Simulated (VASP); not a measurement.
# Si2W3 (P4/m) in VASP: notebook

Runs on Si2W3. Level: PBEsol. Tasks: single point.

Program: VASP 6.6.1. These are calculated values, not measurements. Logs are shortened: lines on timing, memory, paths and dates and some standing lists are left out, and cuts for length are marked.

## 1. The cell of the first run

The structure is tetragonal, space group P4/m (No. 83). Conventional cell: a = 6.582 Å, b = 6.582 Å, c = 3.275 Å, α = 90.00°, β = 90.00°, γ = 90.00°. Within 3.3 Å of Si (site symmetry m) lie 8 W at 2.47 to 2.66 Å and 3 Si at 2.51 to 3.27 Å. W (site symmetry 4/m) has 4 Si at 2.66 Å and 10 W at 2.81 to 3.27 Å within 3.5 Å. W (site symmetry 4/m) has 4 Si at 2.47 Å and 10 W at 3.13 to 3.27 Å within 3.3 Å. Within 3.3 Å of W (site symmetry m) lie 6 Si at 2.51 to 2.59 Å and 9 W at 2.81 to 3.27 Å.

## 2. Single point, PBEsol (atoms displaced along a vibrational mode)

INCAR reads:

```
  ALGO = Fast
  EDIFF = 1E-6
  ENCUT = 520
  GGA = PS
  ISIF = 2
  ISMEAR = 0
  LASPH = True
  LCHARG = False
  LREAL = False
  LWAVE = False
  NBANDS = 61
  NELM = 60
  PREC = Accurate
  SIGMA = 0.15
```

KPOINTS reads:

```
k-points
0
Gamma
  6 6 12
```

POSCAR reads:

```
Si2W3
1.0
    6.5824376030      0.0000000000      0.0000000000
    0.0000000000      6.5824376030      0.0000000000
    0.0000000000      0.0000000000      3.2749106436
Si W
4 6
Direct
    0.1227047804      0.6454518416      0.0000000000
    0.8772952196      0.3545481584      0.0000000000
    0.6454518416      0.8772952196      0.0000000000
    0.3545481584      0.1227047804      0.0000000000
    0.5000000000      0.5000000000      0.0000000000
    0.0000000000      0.0000000000      0.0000000000
    0.6383730036      0.1813423000      0.5000000000
    0.3616269964      0.8186577000      0.5000000000
    0.1813423000      0.3616269964      0.5000000000
    0.8186577000      0.6383730036      0.5000000000
```

Potentials or basis: VASP PAW PBE potentials, release 64 (Si, W_sv).

Started as:

```console
cat potpaw_PBE.64/Si/POTCAR potpaw_PBE.64/W_sv/POTCAR > POTCAR
mpirun -np 1 vasp_std > vasp.out
```

OUTCAR:

```text
EDIFF = 1E-6
   ENCUT = 520
   GGA = PS
   ISIF = 2
   ISMEAR = 0
   LASPH = True
   LREAL = False
   NELM = 60
   PREC = Accurate

 ion  position               nearest neighbor table
   1  0.123  0.645  0.000-   6 2.47   2 2.51   9 2.51   9 2.51   8 2.54   8 2.54  10 2.59  10 2.59
                             5 2.66
   2  0.877  0.355  0.000-   6 2.47   1 2.51  10 2.51  10 2.51   7 2.54   7 2.54   9 2.59   9 2.59
                             5 2.66
   3  0.645  0.877  0.000-   6 2.47   4 2.51   8 2.51   8 2.51  10 2.54  10 2.54   7 2.59   7 2.59
                             5 2.66
   4  0.355  0.123  0.000-   6 2.47   3 2.51   7 2.51   7 2.51   9 2.54   9 2.54   8 2.59   8 2.59
                             5 2.66
   5  0.500  0.500  0.000-   1 2.66   2 2.66   3 2.66   4 2.66   7 2.81   8 2.81   9 2.81  10 2.81
                             7 2.81   8 2.81   9 2.81  10 2.81
   6  0.000  0.000  0.000-   1 2.47   2 2.47   3 2.47   4 2.47   7 3.13   8 3.13   9 3.13  10 3.13
                             7 3.13   8 3.13   9 3.13  10 3.13
   7  0.638  0.181  0.500-   4 2.51   4 2.51   2 2.54   2 2.54   3 2.59   3 2.59   5 2.81   5 2.81
                             8 3.00   6 3.13   6 3.13  10 3.23   9 3.23
   8  0.362  0.819  0.500-   3 2.51   3 2.51   1 2.54   1 2.54   4 2.59   4 2.59   5 2.81   5 2.81
                             7 3.00   6 3.13   6 3.13  10 3.23   9 3.23
   9  0.181  0.362  0.500-   1 2.51   1 2.51   4 2.54   4 2.54   2 2.59   2 2.59   5 2.81   5 2.81
                            10 3.00   6 3.13   6 3.13   7 3.23   8 3.23
  10  0.819  0.638  0.500-   2 2.51   2 2.51   3 2.54   3 2.54   1 2.59   1 2.59   5 2.81   5 2.81
                             9 3.00   6 3.13   6 3.13   7 3.23   8 3.23

  LATTYP: Found a simple tetragonal cell.
 ALAT       =     6.5824376030
 C/A-ratio  =     0.4975224744

  Lattice vectors:

 A1 = (   6.5824376030,   0.0000000000,   0.0000000000)
 A2 = (   0.0000000000,   6.5824376030,   0.0000000000)
 A3 = (   0.0000000000,   0.0000000000,   3.2749106436)

Analysis of symmetry for initial positions (statically):
=====================================================================
 Subroutine PRICEL returns:
 Original cell was already a primitive cell.

 Routine SETGRP: Setting up the symmetry group for a
 simple tetragonal supercell.

 Subroutine GETGRP returns: Found  8 space group operations
 (whereof  8 operations were pure point group operations)
 out of a pool of 16 trial point group operations.

The static configuration has the point symmetry C_4h.
[... 138 lines left out ...]
   TEBEG  =    0.0;   TEEND  =   0.0 temperature during run
   PSTRESS=    0.0 pullay stress
   NELECT =     100.0000    total number of electrons
   NUPDOWN=      -1.0000    fix difference up-down
   EMIN   =  10.00;   EMAX   =-10.00  energy-range for DOS
   EFERMI =   0.00;   METHOD = LEGACY
   ISMEAR =     0;   SIGMA  =   0.15  broadening in eV -4-tet -1-fermi 0-gaus
   EFERMI_NEDOS =   21; number of points for ismear=-14 and -15
   IALGO  =     68    algorithm
   IMIX   =      4    mixing-type and parameters
     AMIX     =   0.40;   BMIX     =  1.00
     AMIX_MAG =   1.60;   BMIX_MAG =  1.00
  volume/ion in A,a.u.               =      14.19        95.76
  Fermi-wavevector in a.u.,A,eV,Ry     =   1.456858  2.753062 28.877479  2.122435
  Thomas-Fermi vector in A             =   2.573727
   LORBIT       =      0    0 simple, 1 ext, 2 COOP (PROOUT), +10 PAW based schemes
   GGA     = PS    functional components
   LHFCALC =     F    Hartree Fock is set to
   AEXX    =    0.0000 exact exchange contribution
   IVDW    =     0    specifies the selected vdW correction
   LEPSILON=     F    determine dielectric tensor
   LRPA    =     F    only Hartree local field effects (RPA)
 non-spin polarized calculation
 RMM-DIIS sequential band-by-band and
 Gauss-broadening in eV      SIGMA  =   0.15
  energy-cutoff  :      520.00
  volume of cell :      141.90
 maximum number of plane-waves:      3848
 NGX is ok and might be reduce to    50

 number of electron     100.0000005 magnetization

 Free energy of the ion-electron system (eV)
  ---------------------------------------------------
  ext. energy  EPLUGINS =         0.00000000
  ---------------------------------------------------
  free energy    TOTEN  =      -106.15040830 eV

  energy without entropy =     -106.07620146  energy(sigma->0) =     -106.11330488

 E-fermi :  11.8937     XC(G=0): -13.1729

 val. band max:       11.8894072356   @ k =   0.3333   0.3333   0.3333
 cond. band min:      11.8937958923   @ k =   0.5000   0.1667   0.1667
 fundamental gap:      0.0043886567
 Fermi energy:        11.8937268836

 k-point     1 :       0.0000    0.0000    0.0000
  band No.  band energies     occupation
      1     -62.4505      2.00000
      2     -62.2469      2.00000
      3     -62.2452      2.00000
      4     -62.2410      2.00000
      5     -62.2410      2.00000
      6     -61.9370      2.00000
[... 1525 lines left out ...]
     60      14.2019      0.00000
     61      14.5958      0.00000

 [... further k-points ...]

------------------------ aborting loop because EDIFF is reached ----------------------------------------

  FORCE on cell =-STRESS in cart. coord.  units (eV):
  Direction    XX          YY          ZZ          XY          YZ          ZX
  --------------------------------------------------------------------------------------
  -------------------------------------------------------------------------------------
  Total        4.2035077      4.2035077     -1.0254685     -0.0000001      0.0000000      0.0000000
  in kB       47.4623756     47.4623756    -11.5787039     -0.0000006      0.0000000      0.0000000
  external PRESSURE =      27.7820158 kB  Pullay stress =       0.0000000 kB

 VOLUME and BASIS-vectors are now :
 -----------------------------------------------------------------------------
  energy-cutoff  :      520.00
  volume of cell :      141.90
      direct lattice vectors                 reciprocal lattice vectors
     6.582437603  0.000000000  0.000000000     0.151919404  0.000000000  0.000000000
     0.000000000  6.582437603  0.000000000     0.000000000  0.151919404  0.000000000
     0.000000000  0.000000000  3.274910644     0.000000000  0.000000000  0.305351843

 POSITION                                       TOTAL-FORCE (eV/Angst)
 -----------------------------------------------------------------------------------
      0.80770      4.24865      0.00000         0.026110     -0.061021      0.000000
      5.77474      2.33379      0.00000        -0.026110      0.061021     -0.000000
      4.24865      5.77474      0.00000        -0.061021     -0.026110      0.000000
      2.33379      0.80770      0.00000         0.061021      0.026110     -0.000000
      3.29122      3.29122      0.00000         0.000000      0.000000      0.000000
      0.00000      0.00000      0.00000         0.000000      0.000000      0.000000
      4.20205      1.19367      1.63746         0.440666     -0.221574      0.000000
      2.38039      5.38876      1.63746        -0.440666      0.221574      0.000000
      1.19367      2.38039      1.63746        -0.221574     -0.440666     -0.000000
      5.38876      4.20205      1.63746         0.221574      0.440666      0.000000
 -----------------------------------------------------------------------------------
    total drift:                                0.000000      0.000000      0.000000

  FREE ENERGIE OF THE ION-ELECTRON SYSTEM (eV)
  ---------------------------------------------------
  free  energy   TOTEN  =      -106.1504082954 eV

  energy  without entropy=     -106.0762014557  energy(sigma->0) =     -106.11330488
```

OSZICAR:

```text
N       E                     dE             d eps       ncg     rms          rms(c)
DAV:   1     0.123814657056E+04    0.12381E+04   -0.54331E+04  9402   0.181E+03
DAV:   2    -0.190892860800E+02   -0.12572E+04   -0.12249E+04  9500   0.571E+02
DAV:   3    -0.108274191964E+03   -0.89185E+02   -0.85068E+02 11188   0.137E+02
DAV:   4    -0.112092873767E+03   -0.38187E+01   -0.36963E+01 11484   0.233E+01
DAV:   5    -0.112187847254E+03   -0.94973E-01   -0.94280E-01 11484   0.368E+00    0.592E+01
RMM:   6    -0.106381401686E+03    0.58064E+01   -0.16312E+01 10515   0.150E+01    0.225E+01
RMM:   7    -0.106308211867E+03    0.73190E-01   -0.87770E+00 11502   0.879E+00    0.292E+00
RMM:   8    -0.106211642139E+03    0.96570E-01   -0.10652E+00 12019   0.350E+00    0.243E+00
RMM:   9    -0.106156715338E+03    0.54927E-01   -0.51521E-01 11644   0.246E+00    0.185E+00
RMM:  10    -0.106149612131E+03    0.71032E-02   -0.13778E-01 12187   0.133E+00    0.427E-01
RMM:  11    -0.106152878639E+03   -0.32665E-02   -0.33116E-02 13102   0.510E-01    0.459E-01
RMM:  12    -0.106150808815E+03    0.20698E-02   -0.58381E-03 11666   0.298E-01    0.246E-01
RMM:  13    -0.106150473532E+03    0.33528E-03   -0.90604E-03 11593   0.311E-01    0.152E-01
RMM:  14    -0.106150404237E+03    0.69295E-04   -0.83727E-04 11979   0.125E-01    0.530E-02
RMM:  15    -0.106150404504E+03   -0.26750E-06   -0.23011E-04 12249   0.562E-02    0.202E-02
RMM:  16    -0.106150408006E+03   -0.35020E-05   -0.43303E-05 12736   0.233E-02    0.652E-03
RMM:  17    -0.106150408295E+03   -0.28908E-06   -0.95424E-06 10213   0.109E-02
   1 F= -.10615041E+03 E0= -.10611330E+03  d E =-.742068E-01
```

It took 10 min on 1 thread of Intel Xeon 8259CL, shared host; peak memory 0.56 GiB.

What came out:

```yaml
Free_energy: -106.1504 eV
Pressure: 2.8 GPa
Largest_force: 0.493 eV/Å
Band_gap_on_the_k_mesh: zero (bands 50 and 51 overlap by 1.12 eV)
```

Forces on the atoms (eV/Å):
```
Si   0.026 -0.061  0.000
Si  -0.026  0.061  0.000
Si  -0.061 -0.026  0.000
Si   0.061  0.026  0.000
W    0.000  0.000  0.000
W    0.000  0.000  0.000
W    0.441 -0.222  0.000
W   -0.441  0.222  0.000
W   -0.222 -0.441  0.000
W    0.222  0.441  0.000
```

Stress tensor (GPa, compression positive):
```
 4.75  0.00  0.00
 0.00  4.75  0.00
 0.00  0.00 -1.16
```

Levels at points of the mesh, in eV from the Fermi level:
| k point | band 46 | band 47 | band 48 | band 49 | band 50 | band 51 | band 52 | band 53 | band 54 | band 55 |
| --- | --- | --- | --- | --- | --- | --- | --- | --- | --- | --- |
| (0.00, 0.00, 0.00) | -0.94 | -0.92 | -0.92 | -0.52 | -0.52 | -0.39 | 0.12 | 0.92 | 0.92 | 1.05 |
| (0.50, 0.00, 0.00) | -1.54 | -1.48 | -1.22 | -0.70 | -0.69 | -0.36 | -0.22 | 0.04 | 0.21 | 1.23 |
| (0.50, 0.50, 0.00) | -1.77 | -1.68 | -1.52 | -0.32 | -0.32 | 0.10 | 0.10 | 0.10 | 0.12 | 0.35 |
| (0.00, 0.00, 0.50) | -2.03 | -2.03 | -1.49 | -1.46 | -0.98 | 1.70 | 1.80 | 1.83 | 1.96 | 1.97 |
| (0.50, 0.00, 0.50) | -1.83 | -0.77 | -0.55 | -0.09 | -0.04 | 0.50 | 1.50 | 1.76 | 1.94 | 1.94 |
| (0.50, 0.50, 0.50) | -2.78 | -0.90 | 0.39 | 0.50 | 0.62 | 0.62 | 1.78 | 1.78 | 1.87 | 1.89 |

Caveat: the cell differs from its parent crystal (atoms displaced along a vibrational mode); the stress differs along the axes, from -1 to 5 GPa; the PAW data sets were made with another functional, which shifts forces and pressure a little; spin-orbit coupling is left out, which moves the levels of the heavy elements.

## 3. Single point, PBEsol (atoms displaced along a vibrational mode)

INCAR reads:

```
SYSTEM = Si2W3
PREC     = Accurate       ! precision mode
ENCUT    = 520            ! plane-wave cutoff, eV
EDIFF    = 1E-7           ! SCF threshold, eV
ISMEAR   = 0              ! smearing method
SIGMA    = 0.15           ! smearing width, eV
LREAL    = .FALSE.        ! projectors in reciprocal space
LASPH    = .TRUE.         ! aspherical terms in the spheres
NELM     = 100            ! most SCF steps
ALGO     = Fast           ! electronic algorithm
ISIF     = 2              ! what is computed and relaxed
LWAVE    = .FALSE.        ! write WAVECAR
LCHARG   = .FALSE.        ! write CHGCAR
GGA      = PS             ! functional
NBANDS   = 61             ! bands
```

KPOINTS reads:

```
regular mesh
0
G
  6 6 12
  0 0 0
```

POSCAR reads:

```
Si2W3
1.0
    6.5824376030      0.0000000000      0.0000000000
    0.0000000000      6.5824376030      0.0000000000
    0.0000000000      0.0000000000      3.2749106436
Si W
4 6
Direct
    0.1539819895      0.6141746325      0.0000000000
    0.8460180105      0.3858253675      0.0000000000
    0.6141746325      0.8460180105      0.0000000000
    0.3858253675      0.1539819895      0.0000000000
    0.5000000000      0.5000000000      0.0000000000
    0.0000000000      0.0000000000      0.0000000000
    0.6974557862      0.1222595174      0.5000000000
    0.3025442138      0.8777404826      0.5000000000
    0.1222595174      0.3025442138      0.5000000000
    0.8777404826      0.6974557862      0.5000000000
```

Potentials or basis: VASP PAW PBE potentials, release 64 (Si, W_sv).

Started as:

```console
cat potpaw_PBE.64/Si/POTCAR potpaw_PBE.64/W_sv/POTCAR > POTCAR
mpirun -np 1 vasp_std > vasp.out
```

OUTCAR:

```text
SYSTEM = Si2W3
   PREC = Accurate
   ENCUT = 520
   EDIFF = 1E-7
   ISMEAR = 0
   LREAL = .FALSE.
   LASPH = .TRUE.
   NELM = 100
   ISIF = 2
   GGA = PS

 ion  position               nearest neighbor table
   1  0.154  0.614  0.000-   5 2.40  10 2.51  10 2.51   2 2.52   8 2.58   8 2.58   9 2.63   9 2.63
                             6 2.73
   2  0.846  0.386  0.000-   5 2.40   9 2.51   9 2.51   1 2.52   7 2.58   7 2.58  10 2.63  10 2.63
                             6 2.73
   3  0.614  0.846  0.000-   5 2.40   7 2.51   7 2.51   4 2.52  10 2.58  10 2.58   8 2.63   8 2.63
                             6 2.73
[... 1771 lines left out ...]

 VOLUME and BASIS-vectors are now :
 -----------------------------------------------------------------------------
  energy-cutoff  :      520.00
  volume of cell :      141.90
      direct lattice vectors                 reciprocal lattice vectors
     6.582437603  0.000000000  0.000000000     0.151919404  0.000000000  0.000000000
     0.000000000  6.582437603  0.000000000     0.000000000  0.151919404  0.000000000
     0.000000000  0.000000000  3.274910644     0.000000000  0.000000000  0.305351843

 POSITION                                       TOTAL-FORCE (eV/Angst)
 -----------------------------------------------------------------------------------
      1.01358      4.04277      0.00000        -0.638749      0.184545      0.000000
      5.56886      2.53967      0.00000         0.638749     -0.184545     -0.000000
      4.04277      5.56886      0.00000         0.184545      0.638749      0.000000
      2.53967      1.01358      0.00000        -0.184545     -0.638749     -0.000000
      3.29122      3.29122      0.00000         0.000000     -0.000000      0.000000
      0.00000      0.00000      0.00000         0.000000     -0.000000      0.000000
      4.59096      0.80477      1.63746        -1.321402      1.311397      0.000000
      1.99148      5.77767      1.63746         1.321402     -1.311397      0.000000
      0.80477      1.99148      1.63746         1.311397      1.321402     -0.000000
      5.77767      4.59096      1.63746        -1.311397     -1.321402      0.000000
 -----------------------------------------------------------------------------------
    total drift:                                0.000000     -0.000000     -0.000000

  FREE ENERGIE OF THE ION-ELECTRON SYSTEM (eV)
  ---------------------------------------------------
  free  energy   TOTEN  =      -105.4016518649 eV

  energy  without entropy=     -105.3211334964  energy(sigma->0) =     -105.36139268
```

OSZICAR:

```text
N       E                     dE             d eps       ncg     rms          rms(c)
DAV:   1     0.124111335792E+04    0.12411E+04   -0.54361E+04  9410   0.182E+03
DAV:   2    -0.180119189780E+02   -0.12591E+04   -0.12268E+04  9490   0.571E+02
DAV:   3    -0.107183513362E+03   -0.89172E+02   -0.84826E+02 11190   0.136E+02
[... 11 lines left out ...]
RMM:  15    -0.105401650262E+03   -0.76527E-05   -0.17258E-04 13069   0.518E-02    0.249E-02
RMM:  16    -0.105401651597E+03   -0.13346E-05   -0.27852E-05 12688   0.211E-02    0.125E-02
RMM:  17    -0.105401652121E+03   -0.52451E-06   -0.10457E-05 12480   0.115E-02    0.674E-03
RMM:  18    -0.105401651898E+03    0.22368E-06   -0.21883E-06 11389   0.622E-03    0.366E-03
RMM:  19    -0.105401651865E+03    0.32825E-07   -0.80468E-07 10407   0.320E-03
   1 F= -.10540165E+03 E0= -.10536139E+03  d E =-.805184E-01
```

stdout:

```text
POSCAR found type information on POSCAR SiW
 POSCAR found :  2 types and      10 ions
 scaLAPACK will be used
 -----------------------------------------------------------------------------
|                                                                             |
|                                                                             |
|     You enforced a specific xc type in the INCAR file but a different       |
|     I HOPE YOU KNOW WHAT YOU ARE DOING!                                     |
|                                                                             |
 -----------------------------------------------------------------------------

 LDA part: xc-table for (Slater+PW92), standard interpolation
 POSCAR, INCAR and KPOINTS ok, starting setup
 FFT: planning ... GRIDC
 FFT: planning ... GRID_SOFT
 FFT: planning ... GRID
 WAVECAR not read
 entering main loop
WARNING in EDDRMM: call to ZHEGV failed, returncode =   8  4     57
```

Wall time 13 min (1 thread of Intel Xeon (Emerald Rapids), shared host); peak memory 0.56 GiB.

What came out:

```
Free energy            : -105.4017 eV
Pressure               : 7.6 GPa
Largest force          : 1.862 eV/Å
Band gap on the k mesh : zero (bands 50 and 51 overlap by 1.08 eV)
```

Forces in eV/Å, atoms in the order of the input:
```
Si  -0.639  0.185  0.000
Si   0.639 -0.185  0.000
Si   0.185  0.639  0.000
Si  -0.185 -0.639  0.000
W    0.000  0.000  0.000
W    0.000  0.000  0.000
W   -1.321  1.311  0.000
W    1.321 -1.311  0.000
W    1.311  1.321  0.000
W   -1.311 -1.321  0.000
```

Stress tensor (GPa, compression positive):
```
12.00  0.00  0.00
 0.00 12.00  0.00
 0.00  0.00 -1.08
```

Caveat: the cell differs from its parent crystal (atoms displaced along a vibrational mode); the stress differs along the axes, from -1 to 12 GPa; the PAW data sets were made with another functional, which shifts forces and pressure a little; spin-orbit coupling is left out, which moves the levels of the heavy elements.
